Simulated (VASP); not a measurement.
Write the native input for VASP 6.6.1 that does the following.

| Quantity | Value |
| --- | --- |
| Task | relaxation of cell and atoms |
| Functional | r2SCAN |
| Potentials or basis | VASP PAW PBE potentials, release 64 (Ge_d) |
| Cutoff | 600 eV |
| k mesh | 12 × 12 × 12 |
| Occupations | gaussian, width 0.02 eV |
| Spin | no spin polarisation |
| Dipole correction | no |
| Further INCAR settings | ALGO = Normal; EDIFF = 1e-07; IBRION = 2; EDIFFG = -0.005; NSW = 100; ISIF = 3 |

Ge:

```xyz
2
Lattice="0.0000 2.8374 2.8374 2.8374 0.0000 2.8374 2.8374 2.8374 0.0000" Properties=species:S:1:pos:R:3 pbc="T T T"
Ge    2.8374    2.8374    2.8374
Ge    4.2561    4.2561    4.2561
```

One way to write it, as run:

POSCAR

```
Ge
1.0
    0.0000000000      2.8374271074      2.8374271074
    2.8374271074      0.0000000000      2.8374271074
    2.8374271074      2.8374271074      0.0000000000
Ge
2
Direct
    0.5000000000      0.5000000000      0.5000000000
    0.7500000000      0.7500000000      0.7500000000
```

INCAR.step1

```
  PREC = Accurate
  ENCUT = 600
  ISMEAR = 0
  SIGMA = 0.02
  LREAL = False
  LASPH = True
  NELM = 100
  GGA = PE
  ALGO = Normal
  EDIFF = 1E-4
  LWAVE = True
  LCHARG = False
```

INCAR.step2

```
  PREC = Accurate
  ENCUT = 600
  EDIFF = 1E-7
  ISMEAR = 0
  SIGMA = 0.02
  LREAL = False
  LASPH = True
  NELM = 100
  ALGO = Normal
  ISIF = 3
  LWAVE = False
  LCHARG = False
  METAGGA = R2SCAN
  LMIXTAU = True
  IBRION = 2
  NSW = 100
  EDIFFG = -0.005
  ISTART = 1
```

KPOINTS

```
Automatic mesh
0
Gamma
  12 12 12
```

Potentials or basis: VASP PAW PBE potentials, release 64 (Ge_d).

The run is started by

```bash
$ cat potpaw_PBE.64/Ge_d/POTCAR > POTCAR
$ cp INCAR.step1 INCAR
$ mpirun -np 1 vasp_std > vasp.out
$ cp INCAR.step2 INCAR
$ mpirun -np 1 vasp_std > vasp.out
```

Results of the run:

- Relaxed volume: 22.87 Å³/atom
- Relaxed cell: a = 4.014 Å, b = 4.014 Å, c = 4.014 Å, α = 60.00°, β = 60.00°, γ = 60.00°
- Space group after relaxing (to 0.1 Å): Fd-3m (No. 227)
- Energy gained by relaxing: 0.0 meV/atom
- Ionic steps: 3
- Pressure after relaxing: 0.0 GPa
- Band gap on the k mesh: 0.31 eV

Caveat: the PAW data sets were made with another functional, which shifts forces and pressure a little.

Wall time 6.8 min on 1 thread of AMD EPYC 9R45 96-Core Processor (Zen 5) (shared host), peak memory 0.2 GiB.
